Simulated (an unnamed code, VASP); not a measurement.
## SiO2: VASP beside the unnamed code

```xyz
3
Lattice="0.0000 2.2642 2.2642 2.2642 0.0000 2.2642 2.2642 2.2642 0.0000" Properties=species:S:1:pos:R:3 pbc="T T T"
Si    0.0000    0.0000    0.0000
O     1.1321    1.1321    1.1321
O     3.3963    3.3963    3.3963
```

Alike in both runs: task single point; functional PBE-based screened hybrid with a share of 0.05 of exact exchange and HFSCREEN = 0.2078; k mesh 4 × 4 × 4; no spin polarisation.

```csv
,VASP,unnamed code
version,VASP 6.6.1,unnamed code
potentials or method,"VASP PAW PBE potentials, release 64 (Si, O)",plane waves
plane-wave cutoff (eV),520,420
occupations,"gaussian, width 0.01 eV",fixed
valence electrons in the cell,16,16
```

VASP gave:

| Property | Result |
| --- | --- |
| gap on the k mesh at the Fermi level (eV) | 2.35 |
| pressure (GPa) | 7.2 |

Q: What did the unnamed code give for the same quantities?

A: gap on the k mesh at the Fermi level (eV): 2.38; pressure (GPa): 6.9.

VASP's potentials were made for PBE, not for PBE-based screened hybrid. The unnamed code's warnings: stress exchange threshold loose, stress scf threshold loose.

The k mesh is coarse, so the values compare programs but aren't converged.

Time and hardware:

- unnamed code: 19 s of wall time on 4 threads (processor not recorded), started by `dft run input.yaml --threads 4 --pin off --max-ram 3686MiB --backend cpu --events-out ev --progress --plain --runs-dir out`.

Each run was timed once on a shared host, so it is rough. A time includes anything else that the run computed. The unnamed code was a development build. These times show the scale of the cost.
